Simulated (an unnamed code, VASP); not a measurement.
**One calculation of Al3N, two programs**

INCAR

```
PREC     = Accurate       # precision mode
ENCUT    = 520            # plane-wave cutoff, eV
EDIFF    = 1E-6           # SCF threshold, eV
ISMEAR   = 0              # smearing method
SIGMA    = 0.1            # smearing width, eV
LREAL    = F              # projectors in reciprocal space
LASPH    = T              # aspherical terms in the spheres
NELM     = 150            # most SCF steps
ALGO     = Normal         # electronic algorithm
ISIF     = 2              # what is computed and relaxed
LWAVE    = F              # write WAVECAR
LCHARG   = F              # write CHGCAR
ISPIN    = 2              # spin polarisation
MAGMOM   = 0 0 0 3        # initial moments
LORBIT   = 11             # projections on sites
LDIPOL   = T            
IDIPOL   = 3            
DIPOL    = 0.5 0.5 0.355
GGA      = PE             # functional
NBANDS   = 19             # bands
```

File KPOINTS:

```
regular mesh
0
Gamma
  9 9 1
```

POSCAR

```
Al3N
1.0
    2.8567582918      0.0000000000      0.0000000000
    0.0000000000      2.8567582918      0.0000000000
    0.0000000000      0.0000000000     21.1746954317
Al N
3 1
Direct
    0.5000000000      0.5000000000      0.1889047242
    0.0000000000      0.0000000000      0.2873641967
    0.5000000000      0.5000000000      0.3860596464
    0.5000000000      0.8333333333      0.5593797309
```

Input for the unnamed code:

```yaml
crystal:
  lattice:
    - [2.8567582918, 0.0, 0.0]
    - [0.0, 2.8567582918, 0.0]
    - [0.0, 0.0, 21.1746954317]
  atoms:
    - { symbol: Al, position: [0.5, 0.5, 0.1889047242] }
    - { symbol: Al, position: [0.0, 0.0, 0.2873641967] }
    - { symbol: Al, position: [0.5, 0.5, 0.3860596464] }
    - { symbol: "N", position: [0.5, 0.8333333333, 0.5593797309], spin: 3.0 }
basis:
  ecutwfc: 420
kpoints:
  mp_grid: { grid: [9, 9, 1] }
hamiltonian:
  xc: pbe
  pseudopotentials: { kind: paw, paw: { folder: soft_1 } }
scf:
  occupations: { method: gaussian, width: 0.1 }
output:
  forces: true
  eigenvalues: true
  populations: true
magnetization:
  spin_polarized: true
efield:
  axis: 3
  dipole_correction: true
  ramp_width: 0.04
```

Alike in both runs: task single point; functional PBE; k mesh 9 × 9 × 1; occupations gaussian, width 0.1 eV; collinear spin.

|  | VASP | unnamed code |
| --- | --- | --- |
| version | VASP 6.6.1 | unnamed code |
| potentials or method | VASP PAW PBE potentials, release 64 (Al, N) | scalar-relativistic, plane waves, PAW |
| plane-wave cutoff (eV) | 520 | 420 |
| valence electrons in the cell | 14 | 14 |

|  | VASP | unnamed code | unnamed code less VASP |
| --- | --- | --- | --- |
| gap on the k mesh at the Fermi level (eV) | none | none | - |
| rms of the force components (eV/Å) | 0.079 | 0.079 | +0.0004 |
| net moment per atom (μB) | 0.73 | 0.73 | 0.000 |
| size of the moment on the site where the two differ most (μB) | 1.93 | 2.67 | +0.743 |

Site moments also hang on the region over which each program counts them. Atom by atom the forces differ by 0.000 eV/Å (rms over components). A gap of «none» marks a metal or a gap that the smearing closes.

Time and hardware:

- unnamed code: 22 s of wall time on 1 thread of an Arm Neoverse V1, started by `dft run input.yaml --threads 1 --pin off --max-ram 3072MiB --backend cpu --events-out ev --progress --plain --runs-dir out`.

Each run was timed once on a host shared with other jobs, which can slow it. A time includes anything else that the run computed. The unnamed code was a development build.
